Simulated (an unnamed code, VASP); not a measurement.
## Li26AgF27 in VASP and in the unnamed code

```
CELL_PARAMETERS angstrom
0.00000 6.04200 6.04200
6.04200 0.00000 6.04200
6.04200 6.04200 0.00000
ATOMIC_POSITIONS crystal
Ag 0.00000 0.00000 0.00000
Li 0.00000 0.00000 0.33333
Li 0.00000 0.00000 0.66667
Li 0.00000 0.33333 0.00000
Li 0.00000 0.33333 0.33333
Li 0.00000 0.33333 0.66667
Li 0.00000 0.66667 0.00000
Li 0.00000 0.66667 0.33333
Li 0.00000 0.66667 0.66667
Li 0.33333 0.00000 0.00000
Li 0.33333 0.00000 0.33333
Li 0.33333 0.00000 0.66667
Li 0.33333 0.33333 0.00000
Li 0.33333 0.33333 0.33333
Li 0.33333 0.33333 0.66667
Li 0.33333 0.66667 0.00000
Li 0.33333 0.66667 0.33333
Li 0.33333 0.66667 0.66667
Li 0.66667 0.00000 0.00000
Li 0.66667 0.00000 0.33333
Li 0.66667 0.00000 0.66667
Li 0.66667 0.33333 0.00000
Li 0.66667 0.33333 0.33333
Li 0.66667 0.33333 0.66667
Li 0.66667 0.66667 0.00000
Li 0.66667 0.66667 0.33333
Li 0.66667 0.66667 0.66667
F 0.16667 0.16667 0.16667
F 0.16667 0.16667 0.50000
F 0.16667 0.16667 0.83333
F 0.16667 0.50000 0.16667
F 0.16667 0.50000 0.50000
F 0.16667 0.50000 0.83333
F 0.16667 0.83333 0.16667
F 0.16667 0.83333 0.50000
F 0.16667 0.83333 0.83333
F 0.50000 0.16667 0.16667
F 0.50000 0.16667 0.50000
F 0.50000 0.16667 0.83333
F 0.50000 0.50000 0.16667
F 0.50000 0.50000 0.50000
F 0.50000 0.50000 0.83333
F 0.50000 0.83333 0.16667
F 0.50000 0.83333 0.50000
F 0.50000 0.83333 0.83333
F 0.83333 0.16667 0.16667
F 0.83333 0.16667 0.50000
F 0.83333 0.16667 0.83333
F 0.83333 0.50000 0.16667
F 0.83333 0.50000 0.50000
F 0.83333 0.50000 0.83333
F 0.83333 0.83333 0.16667
F 0.83333 0.83333 0.50000
F 0.83333 0.83333 0.83333
```

Alike in both runs: task electric field gradients; functional PBE; k mesh 3 × 3 × 3; occupations fermi-dirac, width 0.01 eV; no spin polarisation.

|  | VASP | unnamed code |
| --- | --- | --- |
| version | VASP 6.6.1 | unnamed code |
| potentials or method | VASP PAW PBE potentials, release 64 (Ag, Li_sv, F) | plane-wave PAW, scalar-relativistic |
| plane-wave cutoff (eV) | 520 | 420 |
| valence electrons in the cell | 278 | 286 |

The unnamed code gave:

```
gap on the k mesh at the Fermi level (eV)            : 3.31
rms of the force components (eV/Å)                   : 0.939
size of Vzz on the site where it differs most (V/Å²) : 3.9
```

Question: Estimate VASP's values.

Answer: gap on the k mesh at the Fermi level (eV): 3.25; rms of the force components (eV/Å): 0.947; size of Vzz on the site where it differs most (V/Å²): 4.7.

Atom by atom the forces differ by 0.008 eV/Å (rms over components). VASP's potentials hold 278 valence electrons a cell and the unnamed code's 286, so a difference there can come from the potentials and not from the codes.

Noted on VASP's run: the cutoff is under 1.25 times that of the potentials, so the pressure is a little rough.

Time and hardware:

- unnamed code: 68 s of wall time on 1 thread of an Arm Neoverse V1, started by `dft run input.yaml --threads 1 --pin off --max-ram 3072MiB --backend cpu --events-out ev --progress --plain --runs-dir out`.

Each time is that of a single run on a shared host, so it is rough. A time includes anything else that the run computed. The unnamed code was a development build. These times show the scale of the cost.
